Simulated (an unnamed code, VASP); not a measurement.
Two plane-wave programs on MgO

The input INCAR:

```
PREC = Accurate
ENCUT = 600
EDIFF = 1E-6
ISMEAR = 0
SIGMA = 0.1
LREAL = F
LASPH = T
NELM = 120
ALGO = Normal
ISIF = 2
LWAVE = F
LCHARG = T
LELF = T
LVHAR = T
NBANDS = 16
GGA_COMPAT = F
```

The input KPOINTS:

```
Automatic mesh
0
Gamma
  6 6 4
```

File POSCAR:

```
MgO
1.0
    3.3077869900      0.0000000000      0.0000000000
   -1.6538934900      2.8646275600      0.0000000000
    0.0000000000      0.0000000000      4.9828816700
Mg O
2 2
Direct
    0.3333333300      0.6666666700      0.0021597400
    0.6666666700      0.3333333300      0.5021597400
    0.3333333300      0.6666666700      0.4024402600
    0.6666666700      0.3333333300      0.9024402600
```

Input for the unnamed code:

```yaml
crystal:
  lattice:
    - [3.30778699, 0.0, 0.0]
    - [-1.65389349, 2.86462756, 0.0]
    - [0.0, 0.0, 4.98288167]
  atoms:
    - { symbol: Mg, position: [0.33333333, 0.66666667, 0.00215974] }
    - { symbol: Mg, position: [0.66666667, 0.33333333, 0.50215974] }
    - { symbol: O, position: [0.33333333, 0.66666667, 0.40244026] }
    - { symbol: O, position: [0.66666667, 0.33333333, 0.90244026] }
basis:
  ecutwfc: 420
kpoints:
  mp_grid: { grid: [6, 6, 4] }
hamiltonian:
  xc: lda
  pseudopotentials: { kind: paw, paw: { folder: soft_1 } }
scf:
  occupations: { method: gaussian, width: 0.1 }
output:
  forces: true
  stress: true
  eigenvalues: true
```

Alike in both runs: task single point; functional LDA; k mesh 6 × 6 × 4; occupations gaussian, width 0.1 eV; no spin polarisation.

|  | VASP | unnamed code |
| --- | --- | --- |
| version | VASP 6.6.1 | unnamed code |
| potentials or method | VASP PAW LDA potentials, release 64 (Mg, O), cutoff 600 eV | scalar-relativistic, plane waves, PAW |
| valence electrons in the cell | 16 | 32 |

```csv
,VASP,unnamed code,unnamed code less VASP
gap on the k mesh at the Fermi level (eV),3.36,3.36,+0.005
least direct gap on the mesh (eV),3.36,3.36,+0.005
pressure (GPa),-5.6,-4.2,+1.39
"traceless stress, the component that is largest in VASP (GPa)",0.47,0.33,-0.143
rms of the force components (eV/Å),0.028,0.022,-0.0057
```

LDA's correlation is that of Perdew and Zunger in VASP and of Perdew and Wang (1992) in the unnamed code. Atom by atom the forces differ by 0.006 eV/Å (rms over components). VASP's potentials hold 16 valence electrons a cell and the unnamed code's 32, so a difference there can come from the potentials and not from the codes.

Run times:

- unnamed code: 4 s of wall time on 2 threads of an AMD EPYC (Zen 3), started by `dft run input.yaml --threads 2 --pin off --max-ram 6144MiB --backend cpu --events-out ev --progress --plain --runs-dir out`.

Each time is that of a single run on a shared host, so it is rough. A run may also have computed things that aren't shown. The unnamed code was a development build.
